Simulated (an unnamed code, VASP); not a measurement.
# BN in VASP and in the unnamed code

Contents of INCAR:

```
PREC     = Accurate       # precision mode
ENCUT    = 600            # plane-wave cutoff, eV
EDIFF    = 1E-6           # SCF threshold, eV
ISMEAR   = 0              # smearing method
SIGMA    = 0.01           # smearing width, eV
LREAL    = F              # projectors in reciprocal space
LASPH    = T              # aspherical terms in the spheres
NELM     = 120            # most SCF steps
ALGO     = Normal         # electronic algorithm
ISIF     = 2              # what is computed and relaxed
LWAVE    = F              # write WAVECAR
LCHARG   = T              # write CHGCAR
LELF     = T              # ELF
LVHAR    = T            
NBANDS   = 16             # bands
GGA_COMPAT= F
```

File KPOINTS:

```
regular mesh
0
Gamma
  12 12 6
```

POSCAR

```
BN
1.0
    2.5226838119      0.0000000000      0.0000000000
   -1.2613419059      2.1847082668      0.0000000000
    0.0000000000      0.0000000000      4.1743408214
B N
2 2
Direct
    0.3333333333      0.6666666667     -0.0630000000
    0.6666666667      0.3333333333      0.4370000000
    0.3333333333      0.6666666667      0.4370000000
    0.6666666667      0.3333333333      0.9370000000
```

Input for the unnamed code:

```yaml
crystal:
  lattice:
    - [2.5226838119, 0.0, 0.0]
    - [-1.2613419059, 2.1847082668, 0.0]
    - [0.0, 0.0, 4.1743408214]
  atoms:
    - { symbol: B, position: [0.3333333333, 0.6666666667, -0.063] }
    - { symbol: B, position: [0.6666666667, 0.3333333333, 0.437] }
    - { symbol: "N", position: [0.3333333333, 0.6666666667, 0.437] }
    - { symbol: "N", position: [0.6666666667, 0.3333333333, 0.937] }
basis:
  ecutwfc: 420
  xc_grid: 2
kpoints:
  mp_grid: { grid: [12, 12, 6] }
hamiltonian:
  xc: lda
  pseudopotentials: { kind: paw, paw: { folder: soft_1 } }
scf:
  occupations: { method: fixed }
output:
  forces: true
  stress: true
  eigenvalues: true
  polarization: {}
```

Change from the starting cell: polar distortion scaled by 0.00.

Alike in both runs: task single point; functional LDA; k mesh 12 × 12 × 6; no spin polarisation.

|  | VASP | unnamed code |
| --- | --- | --- |
| version | VASP 6.6.1 | unnamed code |
| potentials or method | VASP PAW LDA potentials, release 64 (B, N) | scalar-relativistic, plane waves, PAW |
| plane-wave cutoff (eV) | 600 | 420 |
| occupations | gaussian, width 0.01 eV | fixed |
| valence electrons in the cell | 16 | 16 |

```tsv
	VASP	unnamed code	unnamed code less VASP
gap on the k mesh at the Fermi level (eV)	2.99	3.01	+0.016
least direct gap on the mesh (eV)	4.65	4.66	+0.006
pressure (GPa)	30.0	29.2	-0.88
traceless stress, the component that is largest in VASP (GPa)	41.92	42.69	+0.767
```

The unnamed code warns that its potentials were made for another functional, while VASP's fit it. LDA's correlation is that of Perdew and Zunger in VASP and of Perdew and Wang (1992) in the unnamed code. Both programs put the cell under a high pressure, so it lies far from rest at this level.

Run times:

- unnamed code: 7.1 s of wall time on 4 threads of an AMD EPYC (Zen 3), started by `dft run input.yaml --threads 4 --pin off --max-ram 10240MiB --backend cpu --events-out ev --progress --plain --runs-dir out`.

Each time is that of a single run on a shared host, so it is rough. A time includes anything else that the run computed. The unnamed code was a development build.
